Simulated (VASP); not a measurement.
# Co: single point with PBEsol

Co:

```xyz
2
Lattice="2.0107 0.0000 0.0000 -1.0054 1.7413 0.0000 0.0000 0.0000 3.2612" Properties=species:S:1:pos:R:3 pbc="T T T"
Co    0.0000    1.1609    0.8153
Co    1.0054    0.5804    2.4459
```

```yaml
Program: VASP 6.6.1
Task: single point
Functional: PBEsol
Potentials_or_basis: VASP PAW PBE potentials, release 64 (Co_sv)
Cutoff: 690 eV
k_mesh: 17 × 17 × 9
Occupations: fermi-dirac, width 0.1 eV
Spin: collinear spin, ferromagnetic start
Starting_moments: "[1.7, 1.7] μB"
```

The pressure is 557.5 GPa, the band gap on the k mesh is zero (filled and empty bands overlap) and the net moment is 0.00 μB per cell. The valence electrons inside the program's atomic spheres are Co 16.10.

Stress tensor (GPa, compression positive):
```
557.56   0.00   0.00
  0.00 557.56   0.00
  0.00   0.00 557.28
```

Levels at points of the mesh, in eV from the Fermi level:
Spin up:
```csv
k point,band 13,band 14,band 15,band 16,band 17,band 18,band 19,band 20,band 21,band 22
"(0.00, 0.00, 0.00)",-4.67,-3.75,-3.75,-2.75,-2.75,-0.14,0.16,0.16,14.33,26.05
```
Spin down:
```csv
k point,band 15,band 16,band 17,band 18,band 19,band 20
"(0.00, 0.00, 0.00)",-3.75,-2.75,-2.75,-0.14,0.16,0.16
```

It took 64 s on 1 thread of Intel(R) Xeon(R) 6975P-C (Granite Rapids), with other jobs on the host, peak memory 0.21 GiB.

Caveat: the cell stands under pressure; the moments typed at the start vanished in this run; the PAW data sets were made with another functional, which shifts forces and pressure a little.
